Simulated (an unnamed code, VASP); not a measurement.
One calculation of Sn, two programs

File INCAR:

```
SYSTEM = Sn
PREC = Accurate
ENCUT = 520
EDIFF = 1E-6
ISMEAR = -1
SIGMA = 0.05
LREAL = .False.
LASPH = .True.
NELM = 150
ALGO = Normal
ISIF = 2
LWAVE = .False.
LCHARG = .True.
MAGMOM = 0 0 0 0 0 0
LORBIT = 11
LSORBIT = .True.
GGA_COMPAT = .False.
LORBMOM = .True.
LVHAR = .True.
NBANDS = 40
```

File KPOINTS:

```
regular mesh
0
Gamma
  5 5 5
  0 0 0
```

File POSCAR:

```
Sn
1.0
    0.0000000000      3.2333428000      3.2333428000
    3.2333428000      0.0000000000      3.2333428000
    3.2333428000      3.2333428000      0.0000000000
Sn
2
Direct
    0.7500000000      0.7500000000      0.7500000000
    0.5000000000      0.5000000000      0.5000000000
```

The input input.yaml:

```yaml
crystal:
  lattice:
    - [0.0, 3.2333428, 3.2333428]
    - [3.2333428, 0.0, 3.2333428]
    - [3.2333428, 3.2333428, 0.0]
  atoms:
    - { symbol: Sn, position: [0.75, 0.75, 0.75] }
    - { symbol: Sn, position: [0.5, 0.5, 0.5] }
hamiltonian:
  xc: lda
  pseudopotentials: { kind: paw_fr }
magnetization:
  noncollinear: true
  spin_orbit: true
kpoints:
  mp_grid: { grid: [5, 5, 5] }
  band_path:
    path:
      - [[0.0, 0.0, 0.0], [0.5, 0.0, 0.5], [0.5, 0.25, 0.75], [0.375, 0.375, 0.75], [0.0, 0.0, 0.0], [0.5, 0.5, 0.5], [0.625, 0.25, 0.625], [0.5, 0.25, 0.75], [0.5, 0.5, 0.5], [0.375, 0.375, 0.75]]
      - [[0.625, 0.25, 0.625], [0.5, 0.0, 0.5]]
    npoints: 14
scf:
  occupations: { method: fermi_dirac, width: 0.05 }
  n_extra_bands: 6
output:
  forces: true
  stress: true
  eigenvalues: true
  fatbands: false
```

Alike in both runs: functional LDA; k mesh 5 × 5 × 5; occupations fermi-dirac, width 0.05 eV; non-collinear spin, spin-orbit coupling.

|  | VASP | unnamed code |
| --- | --- | --- |
| version | VASP 6.6.1 | unnamed code |
| potentials or method | VASP PAW LDA potentials, release 64 (Sn_d) | unnamed-code PAW |
| plane-wave cutoff (eV) | 520 | 420 |
| valence electrons in the cell | 28 | 28 |
| task | single point | band structure |

```csv
,VASP,unnamed code,unnamed code less VASP
pressure (GPa),0.3,0.3,-0.04
```

LDA's correlation is that of Perdew and Zunger in VASP and of Perdew and Wang (1992) in the unnamed code.

Time and hardware:

- unnamed code: 40 s of wall time on 2 threads of an Intel Xeon at 2.5 GHz (Skylake/Cascade Lake), started by `dft run input.yaml --threads 2 --pin off --max-ram 5632MiB --backend cpu --events-out ev --progress --plain --runs-dir out`.

Each run was timed once on a host shared with other jobs, which can slow it. A run may also have computed things that aren't shown. The unnamed code was a development build. These times show the scale of the cost.
